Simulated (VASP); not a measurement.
GeB2C2, 5 atoms in the cell. It takes space group P4/mmm (No. 123, tetragonal). The conventional cell has a = 3.900 Å, b = 3.900 Å, c = 3.144 Å, α = 90.00°, β = 90.00°, γ = 90.00°. Ge (site symmetry 4/mmm) has 8 C at 2.50 Å and 12 B at 2.76 to 3.17 Å and 2 Ge at 3.14 Å within 3.3 Å. B (site symmetry 4/mmm) has 2 B at 1.57 Å within 2.1 Å. B (site symmetry 4/mmm) has 2 B at 1.57 Å and 4 C at 1.95 Å within 2.1 Å. Within 2.6 Å of C (site symmetry mmm) lie 6 B at 1.95 to 2.50 Å and 4 Ge at 2.50 Å. The cell was generated, and may not be a known phase.

* Program: VASP 6.6.1
* Task: single point
* Functional: PBE
* Potentials or basis: VASP PAW PBE potentials, release 64 (Ge_d, B, C)
* Cutoff: 600 eV
* k mesh: 4 × 4 × 4
* Occupations: gaussian, width 0.2 eV
* Spin: no spin polarisation
* Dipole correction: no
* Further INCAR settings: ALGO = Normal; EDIFF = 1e-06; NBANDS = 22

Potentials or basis: VASP PAW PBE potentials, release 64 (Ge_d, B, C).

The run is started by

```bash
$ cat potpaw_PBE.64/Ge_d/POTCAR potpaw_PBE.64/B/POTCAR potpaw_PBE.64/C/POTCAR > POTCAR
$ mpirun -np 1 vasp_std > vasp.out
```

Hardware: 1 thread of Intel(R) Xeon(R) Processor (Emerald Rapids), on a shared host.

**Question.** How long does it take, and how much memory?

**Answer.** Wall time 24 s on 1 thread of Intel(R) Xeon(R) Processor (Emerald Rapids), with other jobs on the host, peak memory 0.18 GiB. Counts: scf iterations 13, k points 18.
